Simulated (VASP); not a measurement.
# Cs7MnSn8I24 (a cell with a defect) in VASP: single point with PBEsol

Aim: the single point of Cs7MnSn8I24 (a cell with a defect) with PBEsol.

Everything below comes from runs of VASP 6.6.1. Logs are shortened: lines on timing, memory, paths and dates and some standing lists are left out, and cuts for length are marked.

## 1. The cell of the first run

The cell holds a defect, 40 atoms: a = 12.314 Å, b = 12.314 Å, c = 12.314 Å, α = 90.00°, β = 90.00°, γ = 90.00°.

## 2. Single point, PBEsol, collinear spin, ferromagnetic start

The input, INCAR:

```
SYSTEM = Cs7MnSn8I24
  ALGO = Normal
  EDIFF = 1E-6
  ENCUT = 520
  GGA = PS
  ISIF = 2
  ISMEAR = -1
  ISPIN = 2
  ISYM = 0
  LASPH = .True.
  LCHARG = .True.
  LELF = .True.
  LMAXMIX = 4
  LORBIT = 11
  LREAL = Auto
  LUSENCCL = .False.
  LVHAR = .True.
  LWAVE = .False.
  MAGMOM = 0 0 0 0 0 0 0 1 0 0 0 0 0 0 0 0 0 0 0 0 0 0 0 0 0 0 0 0 0 0 0 0 0 0 0 0 0 0 0 0
  NBANDS = 208
  NELECT = 357.0
  NELM = 150
  NUPDOWN = 1.0
  PREC = Accurate
  SIGMA = 0.05
```

The input, KPOINTS:

```
Automatic mesh
0
Gamma
  1 1 1
  0.25 0.25 0.25
```

The input, POSCAR:

```
Cs7MnSn8I24
1.0
   12.3144620000      0.0000000000      0.0000000000
    0.0000000000     12.3144620000      0.0000000000
    0.0000000000      0.0000000000     12.3144620000
Cs Mn Sn I
7 1 8 24
Direct
    0.9913430000      0.9859790000      0.0000140000
    0.9975150000      0.9929680000      0.5098840000
    0.0494670000      0.5168140000      0.9950540000
    0.0226500000      0.5064000000      0.5038130000
    0.5082930000      0.0025640000      0.9923440000
    0.4806970000      0.0013870000      0.5371770000
    0.5233530000      0.5047940000      0.9443920000
    0.3917740000      0.3398580000      0.2179910000
    0.2219340000      0.2563490000      0.2840980000
    0.2573990000      0.2556540000      0.7722170000
    0.2636450000      0.7690750000      0.2558310000
    0.2616800000      0.7563760000      0.7557790000
    0.7315110000      0.2551570000      0.2578300000
    0.7586730000      0.2526550000      0.7556920000
    0.7576500000      0.7613910000      0.2573500000
    0.7618190000      0.7509450000      0.7540670000
    0.3305490000      0.2825410000      0.0184170000
    0.2073380000      0.2359850000      0.5340800000
    0.2781150000      0.7541300000      0.0054260000
    0.2400360000      0.7767570000      0.5068010000
    0.7199830000      0.2425000000      0.0085490000
    0.7914570000      0.2468120000      0.5086910000
    0.7458410000      0.7527880000      0.0066430000
    0.7827250000      0.7457830000      0.5059350000
    0.9721100000      0.3409360000      0.2394680000
    0.0106500000      0.2484930000      0.8165430000
    0.0067050000      0.7207050000      0.2423630000
    0.0120390000      0.7627760000      0.7724110000
    0.4926270000      0.1630340000      0.2684440000
    0.5114010000      0.2555050000      0.7240620000
    0.5077830000      0.8201280000      0.2685450000
    0.5123000000      0.7579930000      0.7459550000
    0.1947780000      0.0105520000      0.2454510000
    0.2659420000      0.0059930000      0.7811880000
    0.2695580000      0.5142190000      0.2399540000
    0.2514860000      0.5071100000      0.7487520000
    0.7999460000      0.9969910000      0.2555210000
    0.7606070000      0.0014750000      0.7555400000
    0.5729640000      0.4492530000      0.2572660000
    0.7820850000      0.5019590000      0.7624840000
```

Potentials or basis: VASP PAW PBE potentials, release 64 (Cs_sv, Mn_pv, Sn_d, I).

Started as:

```
cat potpaw_PBE.64/Cs_sv/POTCAR potpaw_PBE.64/Mn_pv/POTCAR potpaw_PBE.64/Sn_d/POTCAR potpaw_PBE.64/I/POTCAR > POTCAR
mpirun -np 1 vasp_std > vasp.out
```

OUTCAR:

```text
SYSTEM = Cs7MnSn8I24
   EDIFF = 1E-6
   ENCUT = 520
   GGA = PS
   ISIF = 2
   ISMEAR = -1
   ISPIN = 2
   ISYM = 0
   LASPH = .True.
   LORBIT = 11
   LREAL = Auto
   NELECT = 357.0
   NELM = 150
   NUPDOWN = 1.0
   PREC = Accurate

 ion  position               nearest neighbor table
   1  0.991  0.986  0.000-
   2  0.998  0.993  0.510-
   3  0.049  0.517  0.995-
   4  0.023  0.506  0.504-
   5  0.508  0.003  0.992-
   6  0.481  0.001  0.537-
   7  0.523  0.505  0.944-
   8  0.392  0.340  0.218-   9 2.47  29 2.58  35 2.64  39 2.65  17 2.67
   9  0.222  0.256  0.284-   8 2.47  33 3.08  18 3.09  35 3.27  25 3.29  29 3.53  17 3.55
  10  0.257  0.256  0.772-  18 3.01  34 3.08  26 3.09  36 3.11  17 3.18  30 3.18
  11  0.264  0.769  0.256-  31 3.08  19 3.09  33 3.09  20 3.11  35 3.15  27 3.22
  12  0.262  0.756  0.756-  36 3.07  19 3.08  28 3.08  20 3.09  32 3.09  34 3.09
  13  0.732  0.255  0.258-  21 3.08  39 3.09  25 3.15  29 3.16  22 3.18  37 3.29
  14  0.759  0.253  0.756-  22 3.07  30 3.07  40 3.08  38 3.09  21 3.15  26 3.19
  15  0.758  0.761  0.257-  37 2.95  24 3.08  23 3.09  27 3.11  31 3.16
  16  0.762  0.751  0.754-  24 3.07  32 3.08  40 3.08  38 3.09  28 3.09  23 3.12
  17  0.331  0.283  0.018-   8 2.67  10 3.18   9 3.55
  18  0.207  0.236  0.534-  10 3.01   9 3.09
  19  0.278  0.754  0.005-  12 3.08  11 3.09
  20  0.240  0.777  0.507-  12 3.09  11 3.11
  21  0.720  0.242  0.009-  13 3.08  14 3.15
  22  0.791  0.247  0.509-  14 3.07  13 3.18
  23  0.746  0.753  0.007-  15 3.09  16 3.12
  24  0.783  0.746  0.506-  16 3.07  15 3.08
  25  0.972  0.341  0.239-  13 3.15   9 3.29
  26  0.011  0.248  0.817-  10 3.09  14 3.19
  27  0.007  0.721  0.242-  15 3.11  11 3.22
  28  0.012  0.763  0.772-  12 3.08  16 3.09
  29  0.493  0.163  0.268-   8 2.58  13 3.16   9 3.53
  30  0.511  0.256  0.724-  14 3.07  10 3.18
  31  0.508  0.820  0.269-  11 3.08  15 3.16
  32  0.512  0.758  0.746-  16 3.08  12 3.09
  33  0.195  0.011  0.245-   9 3.08  11 3.09
  34  0.266  0.006  0.781-  10 3.08  12 3.09
  35  0.270  0.514  0.240-   8 2.64  11 3.15   9 3.27
  36  0.251  0.507  0.749-  12 3.07  10 3.11
  37  0.800  0.997  0.256-  15 2.95  13 3.29
  38  0.761  0.001  0.756-  16 3.09  14 3.09
  39  0.573  0.449  0.257-   8 2.65  13 3.09
  40  0.782  0.502  0.762-  16 3.08  14 3.08

IMPORTANT INFORMATION: All symmetrisations will be switched off!
NOSYMM: (Re-)initialisation of all symmetry stuff for point group C_1.

----------------------------------------------------------------------------------------

                                     Primitive cell

  volume of cell :    1867.4386

  direct lattice vectors                    reciprocal lattice vectors
    12.314462000  0.000000000  0.000000000     0.081205334  0.000000000  0.000000000
     0.000000000 12.314462000  0.000000000     0.000000000  0.081205334  0.000000000
     0.000000000  0.000000000 12.314462000     0.000000000  0.000000000  0.081205334

  length of vectors
    12.314462000 12.314462000 12.314462000     0.081205334  0.081205334  0.081205334

  position of ions in fractional coordinates (direct lattice)
     0.991343000  0.985979000  0.000014000
     0.997515000  0.992968000  0.509884000
     0.049467000  0.516814000  0.995054000
     0.022650000  0.506400000  0.503813000
     0.508293000  0.002564000  0.992344000
     0.480697000  0.001387000  0.537177000
[... 32 lines left out ...]
     0.572964000  0.449253000  0.257266000
     0.782085000  0.501959000  0.762484000

  ion indices of the primitive-cell ions
   primitive index   ion index
                 1           1
                 2           2
                 3           3
                 4           4
                 5           5
                 6           6
[... 32 lines left out ...]
                39          39
                40          40

----------------------------------------------------------------------------------------

 KPOINTS: Automatic mesh

[... 23 lines left out ...]
            Coordinates               Weight
  0.250000  0.250000  0.250000      2.000000
 -0.250000  0.250000  0.250000      2.000000
 -0.250000 -0.250000  0.250000      2.000000
  0.250000 -0.250000  0.250000      2.000000
   k-points           NKPTS =      4   k-points in BZ     NKDIM =      4   number of bands    NBANDS=    208
   number of dos      NEDOS =    301   number of ions     NIONS =     40
   total plane-waves  NPLWV = 884736
   dimension x,y,z NGX =    96 NGY =   96 NGZ =   96
   dimension x,y,z NGXF=   192 NGYF=  192 NGZF=  192
   ions per type =               7   1   8  24
   NGX,Y,Z   is equivalent  to a cutoff of  12.96, 12.96, 12.96 a.u.
   NGXF,Y,Z  is equivalent  to a cutoff of  25.92, 25.92, 25.92 a.u.
 SYSTEM =  Cs7MnSn8I24
   PREC   = accura    normal or accurate (medium, high low for compatibility)
   ISTART =      0    job   : 0-new  1-cont  2-samecut
   ICHARG =      2    charge: 1-file 2-atom 10-const
   ISPIN  =      2    spin polarized calculation?
   LNONCOLLINEAR =      F non collinear calculations
   LSORBIT =      F    spin-orbit coupling
   LASPH  =      T    aspherical Exc in radial PAW
   ENCUT  =  520.0 eV  38.22 Ry    6.18 a.u.  22.90 22.90 22.90*2*pi/ulx,y,z
   NELM   =    150;   NELMIN=  2; NELMDL= -5     # of ELM steps
   EDIFF  = 0.1E-05   stopping-criterion for ELM
   LREAL  =      T    real-space projection
   EDIFFG = 0.1E-04   stopping-criterion for IOM
   NSW    =      0    number of steps for IOM
   IBRION =     -1    ionic relax: 0-MD 1-quasi-New 2-CG
   NFREE  =      0    steps in history (QN), initial steepest desc. (CG)
   ISIF   =      2    stress and relaxation
   ISYM   =      0    0-nonsym 1-usesym 2-fastsym
   POTIM  = 0.5000    time-step for ionic-motion
   TEBEG  =    0.0;   TEEND  =   0.0 temperature during run
   PSTRESS=    0.0 pullay stress
   NELECT =     357.0000    total number of electrons
   NUPDOWN=       1.0000    fix difference up-down
   EMIN   =  10.00;   EMAX   =-10.00  energy-range for DOS
   EFERMI =   0.00;   METHOD = LEGACY
   ISMEAR =    -1;   SIGMA  =   0.05  broadening in eV -4-tet -1-fermi 0-gaus
   EFERMI_NEDOS =   21; number of points for ismear=-14 and -15
   IALGO  =     38    algorithm
   IMIX   =      4    mixing-type and parameters
     AMIX     =   0.40;   BMIX     =  1.00
     AMIX_MAG =   1.60;   BMIX_MAG =  1.00
  volume/ion in A,a.u.               =      46.69       315.05
  Fermi-wavevector in a.u.,A,eV,Ry     =   0.943081  1.782164 12.101035  0.889401
  Thomas-Fermi vector in A             =   2.070753
   LORBIT       =     11    0 simple, 1 ext, 2 COOP (PROOUT), +10 PAW based schemes
   GGA     = PS    functional components
   LHFCALC =     F    Hartree Fock is set to
   AEXX    =    0.0000 exact exchange contribution
   IVDW    =     0    specifies the selected vdW correction
   LEPSILON=     F    determine dielectric tensor
   LRPA    =     F    only Hartree local field effects (RPA)
 spin polarized calculation
  energy-cutoff  :      520.00
  volume of cell :     1867.44
 maximum number of plane-waves:     50327
 NGX is ok and might be reduce to    96

 number of electron     356.9999996 magnetization       1.0000000

 Free energy of the ion-electron system (eV)
  ---------------------------------------------------
  ext. energy  EPLUGINS =         0.00000000
  ---------------------------------------------------
  free energy    TOTEN  =      -121.26838358 eV

  energy without entropy =     -121.25471505  energy(sigma->0) =     -121.26154932

 E-fermi :   3.6089     XC(G=0):  -7.6977

 val. band max:        3.4191833999   @ k =  -0.2500   0.2500   0.2500
 cond. band min:       3.0426217208   @ k =  -0.2500  -0.2500   0.2500
 fundamental gap:     -0.3765616790
 Fermi energy:         2.7903295197

 spin component 1

 k-point     1 :       0.2500    0.2500    0.2500
  band No.  band energies     occupation
      1     -45.3986      1.00000
      2     -45.3574      1.00000
      3     -44.7543      1.00000
      4     -19.4170      1.00000
      5     -19.3959      1.00000
      6     -19.3901      1.00000
[... 761 lines left out ...]
    189       4.3528      0.00000
    190       4.4114      0.00000
 Fermi energy:         3.6088724185

 spin component 2

 k-point     1 :       0.2500    0.2500    0.2500
  band No.  band energies     occupation
      1     -43.4020      1.00000
      2     -43.2165      1.00000
      3     -42.6637      1.00000
      4     -19.4170      1.00000
      5     -19.3958      1.00000
      6     -19.3902      1.00000
[... 761 lines left out ...]
    189       4.3584      0.00000
    190       4.4528      0.00000
 [bands above 190 left out]

------------------------ aborting loop because EDIFF is reached ----------------------------------------

  FORCE on cell =-STRESS in cart. coord.  units (eV):
  Direction    XX          YY          ZZ          XY          YZ          ZX
  --------------------------------------------------------------------------------------
  -------------------------------------------------------------------------------------
  Total        1.2992732      5.5669268      6.9619892      0.4306762     -0.7445831     -1.2170589
  in kB        1.1147173      4.7761699      5.9730700      0.3695006     -0.6388184     -1.0441811
  external PRESSURE =       3.9546524 kB  Pullay stress =       0.0000000 kB

 VOLUME and BASIS-vectors are now :
 -----------------------------------------------------------------------------
  energy-cutoff  :      520.00
  volume of cell :     1867.44
      direct lattice vectors                 reciprocal lattice vectors
    12.314462000  0.000000000  0.000000000     0.081205334  0.000000000  0.000000000
     0.000000000 12.314462000  0.000000000     0.000000000  0.081205334  0.000000000
     0.000000000  0.000000000 12.314462000     0.000000000  0.000000000  0.081205334

 POSITION                                       TOTAL-FORCE (eV/Angst)
 -----------------------------------------------------------------------------------
     12.20786     12.14180      0.00017         0.002776     -0.001311      0.003717
     12.28386     12.22787      6.27895        -0.000595      0.004224      0.008107
      0.60916      6.36429     12.25355        -0.007733     -0.006871     -0.004397
      0.27892      6.23604      6.20419        -0.004371      0.003841      0.011065
      6.25935      0.03157     12.22018         0.003792     -0.002583     -0.003394
      5.91952      0.01708      6.61505         0.002713     -0.002397      0.005670
[... 32 lines left out ...]
      7.05574      5.53231      3.16809        -0.046268      0.025953     -0.004780
      9.63096      6.18136      9.38958         0.002837      0.011257      0.005349
 -----------------------------------------------------------------------------------
    total drift:                                0.003206      0.003088      0.019905

  FREE ENERGIE OF THE ION-ELECTRON SYSTEM (eV)
  ---------------------------------------------------
  free  energy   TOTEN  =      -121.2683835796 eV

  energy  without entropy=     -121.2547150527  energy(sigma->0) =     -121.26154932

 total charge

# of ion       s       p       d       tot
------------------------------------------
    1        1.842   4.696   0.021   6.559
    2        1.842   4.696   0.021   6.558
    3        1.842   4.695   0.023   6.561
    4        1.841   4.697   0.018   6.556
    5        1.842   4.695   0.021   6.558
    6        1.842   4.696   0.021   6.560
[... 32 lines left out ...]
   39        1.507   2.765   0.021   4.293
   40        1.510   2.774   0.013   4.297
--------------------------------------------------
tot         60.418 111.228  85.658 257.304

 magnetization (x)

# of ion       s       p       d       tot
------------------------------------------
    1       -0.000  -0.000  -0.000  -0.000
    2       -0.000  -0.000  -0.000  -0.000
    3        0.000   0.000   0.000   0.000
    4        0.000   0.000  -0.000  -0.000
    5        0.000   0.000   0.000   0.000
    6        0.000   0.000  -0.000   0.000
[... 32 lines left out ...]
   39       -0.002  -0.024   0.000  -0.026
   40       -0.000  -0.000  -0.000  -0.001
--------------------------------------------------
tot         -0.053  -0.547   1.964   1.364
```

Wall time 11 min (1 × NVIDIA H100 80GB with 1 thread of AMD EPYC 7R13 (Zen 3), shared host); peak memory 3.6 GiB.

What came out:

```yaml
Free_energy: -121.2684 eV
Largest_force: 0.168 eV/Å
Net_moment: 1.00 μB per cell
Site_moments: Cs -0.00, +0.00 (each value once); Mn +1.99; Sn -0.30, -0.04, -0.05, -0.01, -0.03, -0.00 (each value once); I -0.02, -0.00, -0.03 (each value once) μB
Valence_electrons_inside_the_program's_atomic_spheres: Cs 6.56; Mn 11.71; Sn 12.20, 12.07, 12.05, 12.04, 12.06 (each value once); I 4.31, 4.30, 4.29 (each value once)
```

Forces on the atoms (eV/Å):
```
Cs   0.003 -0.001  0.004
Cs  -0.001  0.004  0.008
Cs  -0.008 -0.007 -0.004
Cs  -0.004  0.004  0.011
Cs   0.004 -0.003 -0.003
Cs   0.003 -0.002  0.006
Cs   0.000  0.012 -0.005
Mn   0.139  0.093 -0.002
Sn  -0.049 -0.017  0.054
Sn   0.013  0.011 -0.001
Sn  -0.012  0.016 -0.010
Sn   0.008  0.011 -0.001
Sn   0.040 -0.018 -0.009
Sn   0.008 -0.008 -0.025
Sn  -0.006  0.008 -0.006
Sn   0.010  0.007  0.009
I   -0.021 -0.038 -0.044
I    0.013  0.012 -0.017
I   -0.005 -0.004  0.012
I    0.001 -0.002 -0.011
I   -0.010 -0.004  0.004
I   -0.002  0.009  0.006
I   -0.009 -0.014 -0.002
I   -0.007  0.005  0.006
I   -0.006  0.006 -0.026
I    0.006 -0.008  0.015
I    0.003 -0.009 -0.009
I    0.008 -0.012 -0.009
I    0.012 -0.051  0.018
I   -0.002 -0.008  0.023
I   -0.005 -0.005  0.000
I   -0.009  0.000 -0.004
I   -0.003 -0.026 -0.022
I   -0.008  0.005  0.000
I   -0.045 -0.015  0.033
I    0.002 -0.002  0.011
I   -0.010  0.015 -0.003
I   -0.008 -0.002 -0.006
I   -0.046  0.026 -0.005
I    0.003  0.011  0.005
```

Caveat: the cell carries a net charge on a neutralising background, which shifts energy and pressure; the cell is charged against a uniform background, so pressure and absolute levels hang on convention; the PAW data sets were made with another functional, which shifts forces and pressure a little; spin-orbit coupling is left out, which moves the levels of the heavy elements; the total moment is fixed, so each spin has its own Fermi level and the state may be an excited one.
